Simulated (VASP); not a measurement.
# FeCuSO (P4/nmm) in VASP: settings compared, part 2 of 2

VASP 6.6.1. Earlier steps stand in the parts before.

**3. Single point, PBE+D3(BJ)**

INCAR

```
ALGO = Normal
EDIFF = 1E-6
ENCUT = 520
GGA = PE
ISIF = 2
ISMEAR = -1
IVDW = 12
LASPH = True
LCHARG = False
LREAL = False
LWAVE = False
NBANDS = 41
NELM = 80
PREC = Accurate
SIGMA = 0.1
```

KPOINTS

```
k-points
0
Gamma
  5 5 2
```

POSCAR

```
FeCuSO
1.0
    3.7863880000      0.0000000000      0.0000000000
    0.0000000000      3.7863880000      0.0000000000
    0.0000000000      0.0000000000      8.5646720000
Cu S Fe O
2 2 2 2
Direct
    0.7500000000      0.2500000000      0.5000000000
    0.2500000000      0.7500000000      0.5000000000
    0.2500000000      0.2500000000      0.3442000000
    0.7500000000      0.7500000000      0.6558000000
    0.2500000000      0.7500000000      0.0000000000
    0.7500000000      0.2500000000      0.0000000000
    0.2500000000      0.2500000000      0.9256000000
    0.7500000000      0.7500000000      0.0744000000
```

Potentials or basis: VASP PAW PBE potentials, release 64 (Cu, S, Fe, O).

The run is started by

```
$ cat potpaw_PBE.64/Cu/POTCAR potpaw_PBE.64/S/POTCAR potpaw_PBE.64/Fe/POTCAR potpaw_PBE.64/O/POTCAR > POTCAR
$ mpirun -np 1 vasp_std > vasp.out
```

OUTCAR:

```text
EDIFF = 1E-6
   ENCUT = 520
   GGA = PE
   ISIF = 2
   ISMEAR = -1
   IVDW = 12
   LASPH = True
   LREAL = False
   NELM = 80
   PREC = Accurate
 IVDW          = 12

 ion  position               nearest neighbor table
   1  0.750  0.250  0.500-   3 2.32   4 2.32   4 2.32   3 2.32   2 2.68   2 2.68   2 2.68   2 2.68

   2  0.250  0.750  0.500-   3 2.32   4 2.32   3 2.32   4 2.32   1 2.68   1 2.68   1 2.68   1 2.68

   3  0.250  0.250  0.344-   1 2.32   2 2.32   2 2.32   1 2.32
   4  0.750  0.750  0.656-   1 2.32   2 2.32   1 2.32   2 2.32
   5  0.250  0.750  0.000-   7 2.00   8 2.00   7 2.00   8 2.00   6 2.68   6 2.68   6 2.68   6 2.68

   6  0.750  0.250  0.000-   7 2.00   8 2.00   8 2.00   7 2.00   5 2.68   5 2.68   5 2.68   5 2.68

   7  0.250  0.250  0.926-   5 2.00   6 2.00   5 2.00   6 2.00
   8  0.750  0.750  0.074-   5 2.00   6 2.00   6 2.00   5 2.00

  LATTYP: Found a simple tetragonal cell.
 ALAT       =     3.7863880000
 C/A-ratio  =     2.2619636445

  Lattice vectors:

 A1 = (   3.7863880000,   0.0000000000,   0.0000000000)
 A2 = (   0.0000000000,   3.7863880000,   0.0000000000)
 A3 = (   0.0000000000,   0.0000000000,   8.5646720000)

Analysis of symmetry for initial positions (statically):
=====================================================================
 Subroutine PRICEL returns:
 Original cell was already a primitive cell.

 Routine SETGRP: Setting up the symmetry group for a
 simple tetragonal supercell.

 Subroutine GETGRP returns: Found 16 space group operations
 (whereof  4 operations were pure point group operations)
 out of a pool of 16 trial point group operations.

The static configuration has the point symmetry C_2h.
 The point group associated with its full space group is D_4h.

Analysis of symmetry for dynamics (positions and initial velocities):
=====================================================================
 Subroutine PRICEL returns:
[... 131 lines left out ...]
  Fermi-wavevector in a.u.,A,eV,Ry     =   1.303622  2.463489 23.122159  1.699431
  Thomas-Fermi vector in A             =   2.434612
   LORBIT       =      0    0 simple, 1 ext, 2 COOP (PROOUT), +10 PAW based schemes
   GGA     = PE    functional components
   LHFCALC =     F    Hartree Fock is set to
   AEXX    =    0.0000 exact exchange contribution
   IVDW    =    12    specifies the selected vdW correction
   LEPSILON=     F    determine dielectric tensor
   LRPA    =     F    only Hartree local field effects (RPA)
 non-spin polarized calculation
  energy-cutoff  :      520.00
  volume of cell :      122.79
 maximum number of plane-waves:      3324
   NGX = 15   NGY = 15   NGZ = 31

 number of electron      61.9999987 magnetization

 Free energy of the ion-electron system (eV)
  ---------------------------------------------------
  ext. energy  EPLUGINS =         0.00000000
  ---------------------------------------------------
  free energy    TOTEN  =       -43.64436167 eV

  energy without entropy =      -43.22628209  energy(sigma->0) =      -43.43532188

 E-fermi :   3.7290     XC(G=0): -10.2529

 val. band max:        3.7014157879   @ k =   0.0000   0.0000   0.0000
 cond. band min:       3.7340008439   @ k =   0.4000   0.4000   0.5000
 fundamental gap:      0.0325850560
 Fermi energy:         3.7290119751

 k-point     1 :       0.0000    0.0000    0.0000
  band No.  band energies     occupation
      1     -16.1550      2.00000
      2     -15.5001      2.00000
      3      -9.8392      2.00000
      4      -8.8599      2.00000
      5      -1.9808      2.00000
      6      -1.9808      2.00000
[... 517 lines left out ...]
     40       9.2555      0.00000
     41      10.0911      0.00000

------------------------ aborting loop because EDIFF is reached ----------------------------------------

 Edisp (eV)   -1.99446

 E8    (eV) :    -0.7809

  FORCE on cell =-STRESS in cart. coord.  units (eV):
  Direction    XX          YY          ZZ          XY          YZ          ZX
  --------------------------------------------------------------------------------------
  -------------------------------------------------------------------------------------
  Total      -9.86217    -9.86217    -4.35147     0.00000     0.00000    -0.00000
  in kB    -128.68334  -128.68334   -56.77871     0.00000     0.00000    -0.00000
  external pressure =     -104.72 kB  Pullay stress =        0.00 kB

 VOLUME and BASIS-vectors are now :
 -----------------------------------------------------------------------------
  energy-cutoff  :      520.00
  volume of cell :      122.79
      direct lattice vectors                 reciprocal lattice vectors
     3.786388000  0.000000000  0.000000000     0.264103943  0.000000000  0.000000000
     0.000000000  3.786388000  0.000000000     0.000000000  0.264103943  0.000000000
     0.000000000  0.000000000  8.564672000     0.000000000  0.000000000  0.116758704

 POSITION                                       TOTAL-FORCE (eV/Angst)
 -----------------------------------------------------------------------------------
      2.83979      0.94660      4.28234        -0.000000     -0.000000      0.000000
      0.94660      2.83979      4.28234         0.000000      0.000000      0.000000
      0.94660      0.94660      2.94796         0.000000      0.000000     -0.175441
      2.83979      2.83979      5.61671         0.000000      0.000000      0.175441
      0.94660      2.83979      0.00000         0.000000      0.000000      0.000000
      2.83979      0.94660      0.00000         0.000000      0.000000     -0.000000
      0.94660      0.94660      7.92746        -0.000000      0.000000      0.754935
      2.83979      2.83979      0.63721        -0.000000     -0.000000     -0.754935
 -----------------------------------------------------------------------------------
    total drift:                                0.000000      0.000000     -0.000000

  FREE ENERGIE OF THE ION-ELECTRON SYSTEM (eV)
  ---------------------------------------------------
  free  energy   TOTEN  =       -45.6388212719 eV

  energy  without entropy=      -45.2207416896  energy(sigma->0) =      -45.42978148
```

It took 64 s on 1 thread of Intel Xeon Platinum 8488C (Sapphire Rapids), shared host; peak memory 0.25 GiB.

Results:

```yaml
Free_energy: -45.6388 eV
Pressure: -10.5 GPa
Largest_force: 0.755 eV/Å
Band_gap_on_the_k_mesh: zero (band 31 reaches 4.16 eV, above the bottom of band 32 at 3.47 eV)
Dispersion_energy_per_atom: -0.249 eV
```

Forces in eV/Å, atoms in the order of the input:
```
Cu   0.000  0.000  0.000
Cu   0.000  0.000  0.000
S    0.000  0.000 -0.175
S    0.000  0.000  0.175
Fe   0.000  0.000  0.000
Fe   0.000  0.000  0.000
O    0.000  0.000  0.755
O    0.000  0.000 -0.755
```

Caveat: the k points lie up to 0.37 Å⁻¹ apart; the run has no spin polarisation; semilocal functionals often make such compounds metallic where correlation or magnetic order opens a gap, which also shifts bond lengths; pairwise dispersion overbinds metals, which lowers pressure and volume. Spin polarisation is off, so any magnetic state and its effect on volume and gap are missing.

**4. Single point, PBE**

INCAR

```
SYSTEM = FeCuSO
ALGO = Normal ; EDIFF = 1E-7
ENCUT = 520 ; GGA = PE
ISIF = 2 ; ISMEAR = -1
LASPH = .True. ; LCHARG = .False.
LREAL = .False. ; LWAVE = .False.
NBANDS = 41 ; NELM = 100
PREC = Accurate ; SIGMA = 0.1
```

KPOINTS

```
k-points
0
Gamma
  8 8 3
  0 0 0
```

POSCAR is that of step 3.

The run is started by

```
$ cat potpaw_PBE.64/Cu/POTCAR potpaw_PBE.64/S/POTCAR potpaw_PBE.64/Fe/POTCAR potpaw_PBE.64/O/POTCAR > POTCAR
$ mpirun -np 1 vasp_std > vasp.out
```

It took 2.7 min on 1 thread of Intel Xeon Platinum 8488C (Sapphire Rapids), shared host; peak memory 0.3 GiB.

The run converged. Its results:

```yaml
Free_energy: -43.6344 eV
Pressure: -7.7 GPa
Largest_force: 0.703 eV/Å
Band_gap_on_the_k_mesh: zero (band 31 reaches 4.14 eV, above the bottom of band 32 at 3.38 eV)
```

Forces in eV/Å, atoms in the order of the input:
```
Cu   0.000  0.000  0.000
Cu   0.000  0.000  0.000
S    0.000  0.000 -0.201
S    0.000  0.000  0.201
Fe   0.000  0.000  0.000
Fe   0.000  0.000  0.000
O    0.000  0.000  0.703
O    0.000  0.000 -0.703
```

Stress tensor (GPa, compression positive):
```
-10.15   0.00   0.00
  0.00 -10.15   0.00
  0.00   0.00  -2.71
```

Levels at points of the mesh, in eV from the Fermi level:
```csv
k point,band 27,band 28,band 29,band 30,band 31,band 32,band 33,band 34
"(0.00, 0.00, 0.00)",-0.05,-0.03,-0.03,0.16,0.16,0.34,0.34,0.67
"(0.50, 0.00, 0.00)",-0.21,-0.21,0.00,0.00,0.04,0.04,0.59,0.59
"(0.50, 0.50, 0.00)",-0.63,-0.63,-0.63,-0.63,-0.24,-0.24,-0.13,-0.13
```

Caveat: the run has no spin polarisation; semilocal functionals often make such compounds metallic where correlation or magnetic order opens a gap, which also shifts bond lengths. Spin polarisation is off, so any magnetic state and its effect on volume and gap are missing.

**5. The runs side by side**

```tsv
level	k mesh	gap on the mesh (eV)	pressure (GPa)	largest force (eV/Å)
PBE	5 × 5 × 2	none	-7.7	0.77
PBE+D3(BJ)	5 × 5 × 2	none	-10.5	0.75
PBE	8 × 8 × 3	none	-7.7	0.70
```

Alike in all rows: task single point; potentials or basis VASP PAW PBE potentials, release 64 (Cu, S, Fe, O); no spin polarisation; cell as given; cutoff (eV) 520; smearing fermi-dirac 0.1 eV.

Caveats: some runs use coarse meshes; the run has no spin polarisation; semilocal functionals often make such compounds metallic where correlation or magnetic order opens a gap, which also shifts bond lengths; pairwise dispersion overbinds metals, which lowers pressure and volume (some runs).

Absolute energies hang on the potentials; compare differences alone.
